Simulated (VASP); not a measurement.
# Nb (Im-3m) in VASP: further runs, part 2 of 2

VASP 6.6.1. Earlier steps stand in the parts before.

### 4 Single point, PBE

This run uses another cell than the first one, of 19.17 Å³/atom.

INCAR

```
SYSTEM = Nb
PREC = Accurate
ENCUT = 500
EDIFF = 1E-6
ISMEAR = -1
SIGMA = 0.1
LREAL = .False.
LASPH = .True.
NELM = 120
ALGO = Normal
ISIF = 2
LWAVE = .False.
LCHARG = .False.
GGA = PE
NBANDS = 12
GGA_COMPAT = .False.
```

KPOINTS

```
regular mesh
0
Gamma
  10 10 10
  0 0 0
```

POSCAR

```
Nb
1.0
   -1.6858972480      1.6858972480      1.6858972480
    1.6858972480     -1.6858972480      1.6858972480
    1.6858972480      1.6858972480     -1.6858972480
Nb
1
Direct
    0.0000000000      0.0000000000      0.0000000000
```

Potentials or basis: VASP PAW PBE potentials, release 64 (Nb_sv).

Launch:

```sh
> cat potpaw_PBE.64/Nb_sv/POTCAR > POTCAR
> mpirun -np 1 vasp_std > vasp.out
```

OUTCAR:

```text
SYSTEM = Nb
   PREC = Accurate
   ENCUT = 500
   EDIFF = 1E-6
   ISMEAR = -1
   LREAL = .False.
   LASPH = .True.
   NELM = 120
   ISIF = 2
   GGA = PE

 ion  position               nearest neighbor table
   1  0.000  0.000  0.000-

  LATTYP: Found a body centered cubic cell.
 ALAT       =     3.3717944960

  Lattice vectors:

 A1 = (  -1.6858972480,   1.6858972480,   1.6858972480)
 A2 = (   1.6858972480,  -1.6858972480,   1.6858972480)
 A3 = (   1.6858972480,   1.6858972480,  -1.6858972480)

Analysis of symmetry for initial positions (statically):
=====================================================================
 Subroutine PRICEL returns:
 Original cell was already a primitive cell.

 Routine SETGRP: Setting up the symmetry group for a
 body centered cubic supercell.

 Subroutine GETGRP returns: Found 48 space group operations
 (whereof 48 operations were pure point group operations)
 out of a pool of 48 trial point group operations.

The static configuration has the point symmetry O_h .

Analysis of symmetry for dynamics (positions and initial velocities):
=====================================================================
 Subroutine PRICEL returns:
 Original cell was already a primitive cell.

 Routine SETGRP: Setting up the symmetry group for a
 body centered cubic supercell.

 Subroutine GETGRP returns: Found 48 space group operations
 (whereof 48 operations were pure point group operations)
 out of a pool of 48 trial point group operations.

The dynamic configuration has the point symmetry O_h .

 Subroutine INISYM returns: Found 48 space group operations
 (whereof 48 operations are pure point group operations),
 and found     1 'primitive' translations

----------------------------------------------------------------------------------------

                                     Primitive cell

  volume of cell :      19.1670

  direct lattice vectors                    reciprocal lattice vectors
    -1.685897248  1.685897248  1.685897248     0.000000000  0.296577980  0.296577980
     1.685897248 -1.685897248  1.685897248     0.296577980  0.000000000  0.296577980
     1.685897248  1.685897248 -1.685897248     0.296577980  0.296577980  0.000000000

  length of vectors
     2.920059690  2.920059690  2.920059690     0.419424601  0.419424601  0.419424601

  position of ions in fractional coordinates (direct lattice)
     0.000000000  0.000000000  0.000000000

  ion indices of the primitive-cell ions
   primitive index   ion index
                 1           1

----------------------------------------------------------------------------------------

 KPOINTS: regular mesh

Automatic generation of k-mesh.
 Grid dimensions read from file:
 generate k-points for:   10   10   10

 Generating k-lattice:

  Cartesian coordinates                     Fractional coordinates (reciprocal lattice)
     0.000000000  0.029657798  0.029657798     0.100000000  0.000000000  0.000000000
     0.029657798  0.000000000  0.029657798     0.000000000  0.100000000  0.000000000
     0.029657798  0.029657798  0.000000000     0.000000000  0.000000000  0.100000000

  Length of vectors
     0.041942460  0.041942460  0.041942460

  Shift w.r.t. Gamma in fractional coordinates (k-lattice)
     0.000000000  0.000000000  0.000000000

 Subroutine IBZKPT returns following result:
 ===========================================

 Found     47 irreducible k-points:

 Following reciprocal coordinates:
            Coordinates               Weight
  0.000000  0.000000  0.000000      1.000000
  0.100000  0.000000  0.000000     12.000000
  0.200000  0.000000  0.000000     12.000000
  0.300000  0.000000  0.000000     12.000000
  0.400000  0.000000  0.000000     12.000000
  0.500000  0.000000  0.000000      6.000000
[... 16 lines left out ...]
  0.300000  0.300000  0.100000      8.000000
 -0.300000  0.300000  0.100000     24.000000
 [... further k-points ...]
   k-points           NKPTS =     47   k-points in BZ     NKDIM =     47   number of bands    NBANDS=     12
   number of dos      NEDOS =    301   number of ions     NIONS =      1
   total plane-waves  NPLWV =  13824
   dimension x,y,z NGX =    24 NGY =   24 NGZ =   24
   dimension x,y,z NGXF=    48 NGYF=   48 NGZF=   48
   ions per type =               1
   NGX,Y,Z   is equivalent  to a cutoff of  13.66, 13.66, 13.66 a.u.
   NGXF,Y,Z  is equivalent  to a cutoff of  27.33, 27.33, 27.33 a.u.
 SYSTEM =  Nb
   PREC   = accura    normal or accurate (medium, high low for compatibility)
   ISTART =      0    job   : 0-new  1-cont  2-samecut
   ICHARG =      2    charge: 1-file 2-atom 10-const
   ISPIN  =      1    spin polarized calculation?
   LNONCOLLINEAR =      F non collinear calculations
   LSORBIT =      F    spin-orbit coupling
   LASPH  =      T    aspherical Exc in radial PAW
   ENCUT  =  500.0 eV  36.75 Ry    6.06 a.u.   5.32  5.32  5.32*2*pi/ulx,y,z
   NELM   =    120;   NELMIN=  2; NELMDL= -5     # of ELM steps
   EDIFF  = 0.1E-05   stopping-criterion for ELM
   LREAL  =      F    real-space projection
   EDIFFG = 0.1E-04   stopping-criterion for IOM
   NSW    =      0    number of steps for IOM
   IBRION =     -1    ionic relax: 0-MD 1-quasi-New 2-CG
   NFREE  =      0    steps in history (QN), initial steepest desc. (CG)
   ISIF   =      2    stress and relaxation
   ISYM   =      2    0-nonsym 1-usesym 2-fastsym
   POTIM  = 0.5000    time-step for ionic-motion
   TEBEG  =    0.0;   TEEND  =   0.0 temperature during run
   PSTRESS=    0.0 pullay stress
   NELECT =      13.0000    total number of electrons
   NUPDOWN=      -1.0000    fix difference up-down
   EMIN   =  10.00;   EMAX   =-10.00  energy-range for DOS
   EFERMI =   0.00;   METHOD = LEGACY
   ISMEAR =    -1;   SIGMA  =   0.10  broadening in eV -4-tet -1-fermi 0-gaus
   EFERMI_NEDOS =   21; number of points for ismear=-14 and -15
   IALGO  =     38    algorithm
   IMIX   =      4    mixing-type and parameters
     AMIX     =   0.40;   BMIX     =  1.00
     AMIX_MAG =   1.60;   BMIX_MAG =  1.00
  volume/ion in A,a.u.               =      19.17       129.35
  Fermi-wavevector in a.u.,A,eV,Ry     =   1.438373  2.718131 28.149322  2.068917
  Thomas-Fermi vector in A             =   2.557347
   LORBIT       =      0    0 simple, 1 ext, 2 COOP (PROOUT), +10 PAW based schemes
   GGA     = PE    functional components
   LHFCALC =     F    Hartree Fock is set to
   AEXX    =    0.0000 exact exchange contribution
   IVDW    =     0    specifies the selected vdW correction
   LEPSILON=     F    determine dielectric tensor
   LRPA    =     F    only Hartree local field effects (RPA)
 non-spin polarized calculation
  energy-cutoff  :      500.00
  volume of cell :       19.17
 maximum number of plane-waves:       498
 NGX is ok and might be reduce to    24

 number of electron      13.0000000 magnetization

 Free energy of the ion-electron system (eV)
  ---------------------------------------------------
  ext. energy  EPLUGINS =         0.00000000
  ---------------------------------------------------
  free energy    TOTEN  =       -10.19752674 eV

  energy without entropy =      -10.13545215  energy(sigma->0) =      -10.16648945

 E-fermi :  10.3637     XC(G=0): -12.1827

 val. band max:       10.3556425023   @ k =   0.2000   0.0000   0.0000
 cond. band min:      10.3734534153   @ k =   0.3000   0.0000   0.0000
 fundamental gap:      0.0178109130
 Fermi energy:        10.3636528219

 k-point     1 :       0.0000    0.0000    0.0000
  band No.  band energies     occupation
      1     -44.1240      2.00000
      2     -19.5417      2.00000
      3     -19.5417      2.00000
      4     -19.5417      2.00000
      5       4.5141      2.00000
      6      10.7125      0.05929
      7      10.7125      0.05929
      8      10.7125      0.05929
      9      13.4209      0.00000
     10      13.4209      0.00000
     11      24.3751      0.00000
     12      24.3751      0.00000
[... 331 lines left out ...]
 k-point    24 :      -0.3000    0.3000    0.1000
  band No.  band energies     occupation
      1     -43.9856      2.00000
      2     -20.2718      2.00000
      3     -19.8160      2.00000
      4     -19.6299      2.00000
      5       7.0967      2.00000
      6       9.7547      1.99548
      7      10.0765      1.89288
      8      12.3185      0.00000
      9      13.5566      0.00000
     10      14.2470      0.00000
     11      23.7281      0.00000
     12      25.2871      0.00000

 [... further k-points ...]

------------------------ aborting loop because EDIFF is reached ----------------------------------------

  FORCE on cell =-STRESS in cart. coord.  units (eV):
  Direction    XX          YY          ZZ          XY          YZ          ZX
  --------------------------------------------------------------------------------------
  -------------------------------------------------------------------------------------
  Total       -0.9697066     -0.9697066     -0.9697066     -0.0000000     -0.0000000     -0.0000000
  in kB      -81.0583312    -81.0583312    -81.0583312     -0.0000000     -0.0000000     -0.0000000
  external PRESSURE =     -81.0583312 kB  Pullay stress =       0.0000000 kB

 VOLUME and BASIS-vectors are now :
 -----------------------------------------------------------------------------
  energy-cutoff  :      500.00
  volume of cell :       19.17
      direct lattice vectors                 reciprocal lattice vectors
    -1.685897248  1.685897248  1.685897248     0.000000000  0.296577980  0.296577980
     1.685897248 -1.685897248  1.685897248     0.296577980  0.000000000  0.296577980
     1.685897248  1.685897248 -1.685897248     0.296577980  0.296577980  0.000000000

 POSITION                                       TOTAL-FORCE (eV/Angst)
 -----------------------------------------------------------------------------------
      0.00000      0.00000      0.00000        -0.000000      0.000000     -0.000000
 -----------------------------------------------------------------------------------
    total drift:                                0.000000      0.000000      0.000000

  FREE ENERGIE OF THE ION-ELECTRON SYSTEM (eV)
  ---------------------------------------------------
  free  energy   TOTEN  =       -10.1975267386 eV

  energy  without entropy=      -10.1354521541  energy(sigma->0) =      -10.16648945
```

OSZICAR:

```text
N       E                     dE             d eps       ncg     rms          rms(c)
DAV:   1     0.113627787165E+03    0.11363E+03   -0.71149E+03  1136   0.105E+03
DAV:   2    -0.612141813585E+01   -0.11975E+03   -0.11525E+03  1248   0.381E+02
DAV:   3    -0.103978017950E+02   -0.42764E+01   -0.41499E+01  1660   0.625E+01
DAV:   4    -0.106755466570E+02   -0.27774E+00   -0.27576E+00  1580   0.146E+01
DAV:   5    -0.106829888538E+02   -0.74422E-02   -0.74403E-02  1648   0.191E+00    0.654E+00
DAV:   6    -0.102414715082E+02    0.44152E+00   -0.66236E-01  1788   0.102E+01    0.222E+00
DAV:   7    -0.101928559884E+02    0.48616E-01   -0.18058E-01  1856   0.524E+00    0.945E-01
DAV:   8    -0.101974882259E+02   -0.46322E-02   -0.11623E-02  1364   0.140E+00    0.553E-02
DAV:   9    -0.101975190217E+02   -0.30796E-04   -0.94471E-04  1840   0.326E-01    0.357E-02
DAV:  10    -0.101975331143E+02   -0.14093E-04   -0.23245E-05  1384   0.618E-02    0.117E-02
DAV:  11    -0.101975270410E+02    0.60733E-05   -0.43749E-06  1408   0.350E-02    0.255E-03
DAV:  12    -0.101975267386E+02    0.30245E-06   -0.19739E-07   788   0.658E-03
   1 F= -.10197527E+02 E0= -.10166489E+02  d E =-.620746E-01
```

stdout:

```text
POSCAR found type information on POSCAR Nb
 POSCAR found :  1 types and       1 ions
 scaLAPACK will be used
 LDA part: xc-table for (Slater+PW92), standard interpolation
 POSCAR, INCAR and KPOINTS ok, starting setup
 FFT: planning ... GRIDC
 FFT: planning ... GRID_SOFT
 FFT: planning ... GRID
 WAVECAR not read
 entering main loop
```

It took 10 s on 1 thread of Intel Xeon (Emerald Rapids), shared host; peak memory 0.14 GiB.

What came out:

- Free energy: -10.1975 eV
- Pressure: -8.1 GPa
- Band gap on the k mesh: zero (an odd number of electrons rules out a gap without spin polarisation)

Caveat: the cell stands under tension.

### 5 Single point, PBE

This run uses another cell than the first one, of 19.72 Å³/atom.

INCAR

```
PREC     = Accurate       # precision mode
ENCUT    = 500            # plane-wave cutoff, eV
EDIFF    = 1E-6           # SCF threshold, eV
ISMEAR   = -1             # smearing method
SIGMA    = 0.1            # smearing width, eV
LREAL    = False          # projectors in reciprocal space
LASPH    = True           # aspherical terms in the spheres
NELM     = 120            # most SCF steps
ALGO     = Normal         # electronic algorithm
ISIF     = 2              # what is computed and relaxed
LWAVE    = False          # write WAVECAR
LCHARG   = False          # write CHGCAR
GGA      = PE             # functional
NBANDS   = 12             # bands
GGA_COMPAT= False
```

KPOINTS

```
Automatic mesh
0
Gamma
  10 10 10
```

POSCAR

```
Nb
1.0
   -1.7019543786      1.7019543786      1.7019543786
    1.7019543786     -1.7019543786      1.7019543786
    1.7019543786      1.7019543786     -1.7019543786
Nb
1
Direct
    0.0000000000      0.0000000000      0.0000000000
```

Potentials or basis: VASP PAW PBE potentials, release 64 (Nb_sv).

Launch:

```sh
> cat potpaw_PBE.64/Nb_sv/POTCAR > POTCAR
> mpirun -np 1 vasp_std > vasp.out
```

OUTCAR:

```text
PREC = Accurate
   ENCUT = 500
   EDIFF = 1E-6
   ISMEAR = -1
   LREAL = False
   LASPH = True
   NELM = 120
   ISIF = 2
   GGA = PE

 ion  position               nearest neighbor table
   1  0.000  0.000  0.000-

  LATTYP: Found a body centered cubic cell.
 ALAT       =     3.4039087572

  Lattice vectors:

 A1 = (  -1.7019543786,   1.7019543786,   1.7019543786)
 A2 = (   1.7019543786,  -1.7019543786,   1.7019543786)
[... 537 lines left out ...]
     10      13.7380      0.00000
     11      23.1363      0.00000
     12      24.5930      0.00000

 [... further k-points ...]

------------------------ aborting loop because EDIFF is reached ----------------------------------------

  FORCE on cell =-STRESS in cart. coord.  units (eV):
  Direction    XX          YY          ZZ          XY          YZ          ZX
  --------------------------------------------------------------------------------------
  -------------------------------------------------------------------------------------
  Total       -1.4448045     -1.4448045     -1.4448045      0.0000000     -0.0000000      0.0000000
  in kB     -117.3858987   -117.3858987   -117.3858987      0.0000000     -0.0000000      0.0000000
  external PRESSURE =    -117.3858987 kB  Pullay stress =       0.0000000 kB

 VOLUME and BASIS-vectors are now :
 -----------------------------------------------------------------------------
  energy-cutoff  :      500.00
  volume of cell :       19.72
      direct lattice vectors                 reciprocal lattice vectors
    -1.701954379  1.701954379  1.701954379     0.000000000  0.293779908  0.293779908
     1.701954379 -1.701954379  1.701954379     0.293779908  0.000000000  0.293779908
     1.701954379  1.701954379 -1.701954379     0.293779908  0.293779908  0.000000000

 POSITION                                       TOTAL-FORCE (eV/Angst)
 -----------------------------------------------------------------------------------
      0.00000      0.00000      0.00000         0.000000     -0.000000      0.000000
 -----------------------------------------------------------------------------------
    total drift:                                0.000000      0.000000      0.000000

  FREE ENERGIE OF THE ION-ELECTRON SYSTEM (eV)
  ---------------------------------------------------
  free  energy   TOTEN  =       -10.1636714373 eV

  energy  without entropy=      -10.1005710815  energy(sigma->0) =      -10.13212126
```

Run time: 6.1 s. Hardware: 1 thread of Intel Xeon 8481C, shared host; peak memory 0.14 GiB.

Results:

```yaml
Free_energy: -10.1637 eV
Pressure: -11.7 GPa
Band_gap_on_the_k_mesh: zero (an odd number of electrons rules out a gap without spin polarisation)
```

Levels at points of the mesh, in eV from the Fermi level:
| k point | band 3 | band 4 | band 5 | band 6 | band 7 | band 8 | band 9 | band 10 |
| --- | --- | --- | --- | --- | --- | --- | --- | --- |
| (0.00, 0.00, 0.00) | -30.00 | -30.00 | -5.78 | 0.35 | 0.35 | 0.35 | 2.97 | 2.97 |
| (0.50, 0.00, 0.00) | -30.33 | -30.01 | -3.39 | -1.44 | 1.86 | 2.95 | 3.56 | 5.63 |
| (0.50, 0.50, 0.50) | -30.70 | -30.70 | -3.26 | -3.26 | 4.97 | 4.97 | 4.97 | 8.31 |

Caveat: the cell stands under tension.

### 6 Overview

| cell | gap on the mesh (eV) | pressure (GPa) |
| --- | --- | --- |
| a = 2.833 Å, angles 109.5°, 1 atom | none | 6.2 |
| a = 2.863 Å, angles 109.5°, 1 atom | none | 0.8 |
| a = 2.920 Å, angles 109.5°, 1 atom | none | -8.1 |
| a = 2.948 Å, angles 109.5°, 1 atom | none | -11.7 |

Alike in all rows: task single point; level PBE; potentials or basis VASP PAW PBE potentials, release 64 (Nb_sv); no spin polarisation; k mesh 10 × 10 × 10; cutoff (eV) 500; smearing fermi-dirac 0.1 eV.

Caveats: the cell stands under tension (at least some runs); the cell stands under pressure (at least some runs).

Total energies depend on the potentials used, so only differences within one code and one set of settings carry meaning.

The gap in the log of VASP goes by the Fermi energy; the results here count the filled bands.